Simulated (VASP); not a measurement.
# CrB5 (P6/mmm) in VASP: a series of runs, part 2 of 3

VASP 6.6.1. The steps go on from the part before.

## Step 3: Single point, PBE

File INCAR:

```
  ALGO = Normal
  EDIFF = 1E-6
  ENCUT = 520
  GGA = PE
  ISIF = 2
  ISMEAR = 0
  LASPH = T
  LCHARG = F
  LREAL = F
  LWAVE = F
  NBANDS = 22
  NELM = 60
  PREC = Accurate
  SIGMA = 0.1
```

File KPOINTS:

```
k-points
0
Gamma
  12 12 10
```

File POSCAR:

```
CrB5
1.0
    3.3321736267      0.0000000000      0.0000000000
   -1.6660868133      2.8857470106      0.0000000000
    0.0000000000      0.0000000000      4.2164171832
Cr B
1 5
Direct
    0.0000000000      0.0000000000      0.5000000000
    0.3333333333      0.6666666667      0.2125779723
    0.6666666667      0.3333333333      0.2125779723
    0.6666666667      0.3333333333      0.7874220277
    0.3333333333      0.6666666667      0.7874220277
    0.0000000000      0.0000000000      0.0000000000
```

Potentials or basis: VASP PAW PBE potentials, release 64 (Cr_pv, B).

The run is started by

```
> cat potpaw_PBE.64/Cr_pv/POTCAR potpaw_PBE.64/B/POTCAR > POTCAR
> mpirun -np 1 vasp_std > vasp.out
```

OUTCAR:

```text
EDIFF = 1E-6
   ENCUT = 520
   GGA = PE
   ISIF = 2
   ISMEAR = 0
   LASPH = T
   LREAL = F
   NELM = 60
   PREC = Accurate

 ion  position               nearest neighbor table
   1  0.000  0.000  0.500-   6 2.11   6 2.11   4 2.27   5 2.27   2 2.27   3 2.27   3 2.27   4 2.27
                             2 2.27   5 2.27   3 2.27   4 2.27   2 2.27   5 2.27
   2  0.333  0.667  0.213-   5 1.79   3 1.92   3 1.92   3 1.92   6 2.12   6 2.12   6 2.12   1 2.27
                             1 2.27   1 2.27
   3  0.667  0.333  0.213-   4 1.79   2 1.92   2 1.92   2 1.92   6 2.12   6 2.12   6 2.12   1 2.27
                             1 2.27   1 2.27
   4  0.667  0.333  0.787-   3 1.79   5 1.92   5 1.92   5 1.92   6 2.12   6 2.12   6 2.12   1 2.27
                             1 2.27   1 2.27
   5  0.333  0.667  0.787-   2 1.79   4 1.92   4 1.92   4 1.92   6 2.12   6 2.12   6 2.12   1 2.27
                             1 2.27   1 2.27
   6  0.000  0.000  0.000-   1 2.11   1 2.11   3 2.12   4 2.12   5 2.12   2 2.12   3 2.12   4 2.12
                             2 2.12   5 2.12   3 2.12   4 2.12   2 2.12   5 2.12

  LATTYP: Found a hexagonal cell.
 ALAT       =     3.3321736267
 C/A-ratio  =     1.2653653908

  Lattice vectors:

 A1 = (   3.3321736267,   0.0000000000,   0.0000000000)
 A2 = (  -1.6660868133,   2.8857470106,   0.0000000000)
 A3 = (   0.0000000000,   0.0000000000,   4.2164171832)

Analysis of symmetry for initial positions (statically):
=====================================================================
 Subroutine PRICEL returns:
 Original cell was already a primitive cell.

 Routine SETGRP: Setting up the symmetry group for a
 hexagonal supercell.

 Subroutine GETGRP returns: Found 24 space group operations
 (whereof 24 operations were pure point group operations)
 out of a pool of 24 trial point group operations.

The static configuration has the point symmetry D_6h.

Analysis of symmetry for dynamics (positions and initial velocities):
=====================================================================
 Subroutine PRICEL returns:
 Original cell was already a primitive cell.

 Routine SETGRP: Setting up the symmetry group for a
 hexagonal supercell.

 Subroutine GETGRP returns: Found 24 space group operations
 (whereof 24 operations were pure point group operations)
 out of a pool of 24 trial point group operations.

The dynamic configuration has the point symmetry D_6h.

 Subroutine INISYM returns: Found 24 space group operations
 (whereof 24 operations are pure point group operations),
 and found     1 'primitive' translations

----------------------------------------------------------------------------------------

                                     Primitive cell

  volume of cell :      40.5443

  direct lattice vectors                    reciprocal lattice vectors
     3.332173627  0.000000000  0.000000000     0.300104410  0.173265362  0.000000000
    -1.666086813  2.885747011  0.000000000     0.000000000  0.346530724  0.000000000
     0.000000000  0.000000000  4.216417183     0.000000000  0.000000000  0.237168182

  length of vectors
     3.332173627  3.332173627  4.216417183     0.346530724  0.346530724  0.237168182

  position of ions in fractional coordinates (direct lattice)
     0.000000000  0.000000000  0.500000000
[... 46 lines left out ...]
  0.250000  0.000000  0.000000      6.000000
  0.333333  0.000000  0.000000      6.000000
  0.416667  0.000000  0.000000      6.000000
[... 16 lines left out ...]
  0.250000  0.000000  0.100000     12.000000
  0.333333  0.000000  0.100000     12.000000
 [... further k-points ...]
   k-points           NKPTS =    114   k-points in BZ     NKDIM =    114   number of bands    NBANDS=     22
   number of dos      NEDOS =    301   number of ions     NIONS =      6
   total plane-waves  NPLWV =  25088
   dimension x,y,z NGX =    28 NGY =   28 NGZ =   32
   dimension x,y,z NGXF=    56 NGYF=   56 NGZF=   64
   ions per type =               1   5
   NGX,Y,Z   is equivalent  to a cutoff of  13.97, 13.97, 12.62 a.u.
   NGXF,Y,Z  is equivalent  to a cutoff of  27.94, 27.94, 25.23 a.u.
 SYSTEM =  unknown system
   PREC   = accura    normal or accurate (medium, high low for compatibility)
   ISTART =      0    job   : 0-new  1-cont  2-samecut
   ICHARG =      2    charge: 1-file 2-atom 10-const
   ISPIN  =      1    spin polarized calculation?
   LNONCOLLINEAR =      F non collinear calculations
   LSORBIT =      F    spin-orbit coupling
   LASPH  =      T    aspherical Exc in radial PAW
   ENCUT  =  520.0 eV  38.22 Ry    6.18 a.u.   6.20  6.20  7.84*2*pi/ulx,y,z
   NELM   =     60;   NELMIN=  2; NELMDL= -5     # of ELM steps
   EDIFF  = 0.1E-05   stopping-criterion for ELM
   LREAL  =      F    real-space projection
   EDIFFG = 0.1E-04   stopping-criterion for IOM
   NSW    =      0    number of steps for IOM
   IBRION =     -1    ionic relax: 0-MD 1-quasi-New 2-CG
   NFREE  =      0    steps in history (QN), initial steepest desc. (CG)
   ISIF   =      2    stress and relaxation
   ISYM   =      2    0-nonsym 1-usesym 2-fastsym
   POTIM  = 0.5000    time-step for ionic-motion
   TEBEG  =    0.0;   TEEND  =   0.0 temperature during run
   PSTRESS=    0.0 pullay stress
   NELECT =      27.0000    total number of electrons
   NUPDOWN=      -1.0000    fix difference up-down
   EMIN   =  10.00;   EMAX   =-10.00  energy-range for DOS
   EFERMI =   0.00;   METHOD = LEGACY
   ISMEAR =     0;   SIGMA  =   0.10  broadening in eV -4-tet -1-fermi 0-gaus
   EFERMI_NEDOS =   21; number of points for ismear=-14 and -15
   IALGO  =     38    algorithm
   IMIX   =      4    mixing-type and parameters
     AMIX     =   0.40;   BMIX     =  1.00
     AMIX_MAG =   1.60;   BMIX_MAG =  1.00
  volume/ion in A,a.u.               =       6.76        45.60
  Fermi-wavevector in a.u.,A,eV,Ry     =   1.429617  2.701584 27.807639  2.043804
  Thomas-Fermi vector in A             =   2.549551
   LORBIT       =      0    0 simple, 1 ext, 2 COOP (PROOUT), +10 PAW based schemes
   GGA     = PE    functional components
   LHFCALC =     F    Hartree Fock is set to
   AEXX    =    0.0000 exact exchange contribution
   IVDW    =     0    specifies the selected vdW correction
   LEPSILON=     F    determine dielectric tensor
   LRPA    =     F    only Hartree local field effects (RPA)
 non-spin polarized calculation
 Gauss-broadening in eV      SIGMA  =   0.10
  energy-cutoff  :      520.00
  volume of cell :       40.54
 maximum number of plane-waves:      1114
 NGX is ok and might be reduce to    28
   NGX = 13   NGY = 13   NGZ = 15

 number of electron      27.0000006 magnetization

 Free energy of the ion-electron system (eV)
  ---------------------------------------------------
  ext. energy  EPLUGINS =         0.00000000
  ---------------------------------------------------
  free energy    TOTEN  =       -39.08598938 eV

  energy without entropy =      -39.05418862  energy(sigma->0) =      -39.07008900

 E-fermi :  10.4882     XC(G=0): -13.2332

 val. band max:       10.4761750909   @ k =   0.2500   0.1667   0.1000
 cond. band min:      10.4889440865   @ k =   0.2500   0.0000   0.2000
 fundamental gap:      0.0127689956
 Fermi energy:        10.4882213761

 k-point     1 :       0.0000    0.0000    0.0000
  band No.  band energies     occupation
      1     -32.8925      2.00000
      2     -32.4858      2.00000
      3     -32.4858      2.00000
      4      -6.5967      2.00000
      5       1.0900      2.00000
      6       1.1414      2.00000
[... 589 lines left out ...]
     21      17.8165      0.00000
     22      18.1089      0.00000

 [... further k-points ...]

------------------------ aborting loop because EDIFF is reached ----------------------------------------

  FORCE on cell =-STRESS in cart. coord.  units (eV):
  Direction    XX          YY          ZZ          XY          YZ          ZX
  --------------------------------------------------------------------------------------
  -------------------------------------------------------------------------------------
  Total        0.0235102      0.0235102      0.0980191      0.0000000     -0.0000000      0.0000000
  in kB        0.9290458      0.9290458      3.8733937      0.0000000     -0.0000000      0.0000000
  external PRESSURE =       1.9104951 kB  Pullay stress =       0.0000000 kB

 VOLUME and BASIS-vectors are now :
 -----------------------------------------------------------------------------
  energy-cutoff  :      520.00
  volume of cell :       40.54
      direct lattice vectors                 reciprocal lattice vectors
     3.332173627  0.000000000  0.000000000     0.300104410  0.173265362  0.000000000
    -1.666086813  2.885747011  0.000000000     0.000000000  0.346530724  0.000000000
     0.000000000  0.000000000  4.216417183     0.000000000  0.000000000  0.237168182

 POSITION                                       TOTAL-FORCE (eV/Angst)
 -----------------------------------------------------------------------------------
      0.00000      0.00000      2.10821        -0.000000     -0.000000      0.000000
     -0.00000      1.92383      0.89632         0.000000      0.000000      0.016059
      1.66609      0.96192      0.89632         0.000000      0.000000      0.016059
      1.66609      0.96192      3.32010         0.000000     -0.000000     -0.016059
     -0.00000      1.92383      3.32010        -0.000000     -0.000000     -0.016059
      0.00000      0.00000      0.00000        -0.000000     -0.000000      0.000000
 -----------------------------------------------------------------------------------
    total drift:                               -0.000000      0.000000      0.000000

  FREE ENERGIE OF THE ION-ELECTRON SYSTEM (eV)
  ---------------------------------------------------
  free  energy   TOTEN  =       -39.0859893802 eV

  energy  without entropy=      -39.0541886213  energy(sigma->0) =      -39.07008900
```

Wall time 77 s (1 thread of Intel Xeon Platinum 8488C (Sapphire Rapids), shared host); peak memory 0.23 GiB.

What came out:

```yaml
Free_energy: -39.0860 eV
Pressure: 0.2 GPa
Largest_force: 0.016 eV/Å
Band_gap_on_the_k_mesh: zero (an odd number of electrons rules out a gap without spin polarisation)
```

Forces in eV/Å, atoms in the order of the input:
```
Cr   0.000  0.000  0.000
B    0.000  0.000  0.016
B    0.000  0.000  0.016
B    0.000  0.000 -0.016
B    0.000  0.000 -0.016
B    0.000  0.000  0.000
```

Caveat: the run has no spin polarisation.

(Continued in part 3 of 3.)
